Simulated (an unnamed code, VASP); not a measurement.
## Two plane-wave programs on HfRu3

File INCAR:

```
  ALGO = Fast
  EDIFF = 1E-6
  ENCUT = 520
  GGA = PS
  ISIF = 2
  ISMEAR = 0
  LASPH = T
  LCHARG = F
  LREAL = F
  LWAVE = F
  NBANDS = 34
  NELM = 80
  PREC = Accurate
  SIGMA = 0.05
```

Contents of KPOINTS:

```
k-points
0
Gamma
  8 8 8
```

Contents of POSCAR:

```
HfRu3
1.0
    3.9029708763      0.0000000000      0.0000000000
    0.0000000000      3.9029708763      0.0000000000
    0.0000000000      0.0000000000      4.0200600026
Hf Ru
1 3
Direct
    0.0000000000      0.0000000000      0.0000000000
    0.0000000000      0.5000000000      0.5000000000
    0.5000000000      0.5000000000      0.0000000000
    0.5000000000      0.0000000000      0.5000000000
```

Input for the unnamed code:

```yaml
crystal:
  lattice:
    - [3.9029708763, 0.0, 0.0]
    - [0.0, 3.9029708763, 0.0]
    - [0.0, 0.0, 4.0200600026]
  atoms:
    - { symbol: Hf, position: [0.0, 0.0, 0.0] }
    - { symbol: Ru, position: [0.0, 0.5, 0.5] }
    - { symbol: Ru, position: [0.5, 0.5, 0.0] }
    - { symbol: Ru, position: [0.5, 0.0, 0.5] }
basis:
  ecutwfc: 420
  ecutrho_ratio: 4
kpoints:
  mp_grid: { grid: [8, 8, 8] }
hamiltonian:
  xc: pbesol
scf:
  occupations: { method: gaussian, width: 0.05 }
output:
  forces: true
  stress: true
  eigenvalues: true
```

Change from the starting cell: strain e3 = +0.03, atoms carried along.

Alike in both runs: task single point; functional PBEsol; k mesh 8 × 8 × 8; occupations gaussian, width 0.05 eV; no spin polarisation.

|  | VASP | unnamed code |
| --- | --- | --- |
| version | VASP 6.6.1 | unnamed code |
| potentials or method | VASP PAW PBE potentials, release 64 (Hf_pv, Ru_pv) | scalar-relativistic, plane waves, PAW |
| plane-wave cutoff (eV) | 520 | 420 |
| valence electrons in the cell | 52 | 74 |

```csv
,VASP,unnamed code,unnamed code less VASP
pressure (GPa),-7.9,-7.1,+0.79
"traceless stress, the component that is largest in VASP (GPa)",-1.79,-1.82,-0.030
```

VASP's potentials were made for PBE, not for PBEsol. VASP's potentials hold 52 valence electrons a cell and the unnamed code's 74, so a difference there can come from the potentials and not from the codes.

Neither program's run includes spin-orbit coupling.

Cost of the runs:

|  | unnamed code | VASP |
| --- | --- | --- |
| wall time | 2.8 s | not given |
| run on | 4 threads | 1 core |
| processor | not recorded | Intel Xeon Platinum 8488C (Sapphire Rapids) |
| launch command | `dft run input.yaml --threads 4 --pin off --max-ram 4096MiB --backend cpu --events-out ev --progress --plain --runs-dir out` | `mpirun -np 1 vasp_std > vasp.out` |

Each run was timed once on a host shared with other jobs, which can slow it. A time includes anything else that the run computed. The unnamed code was a development build.
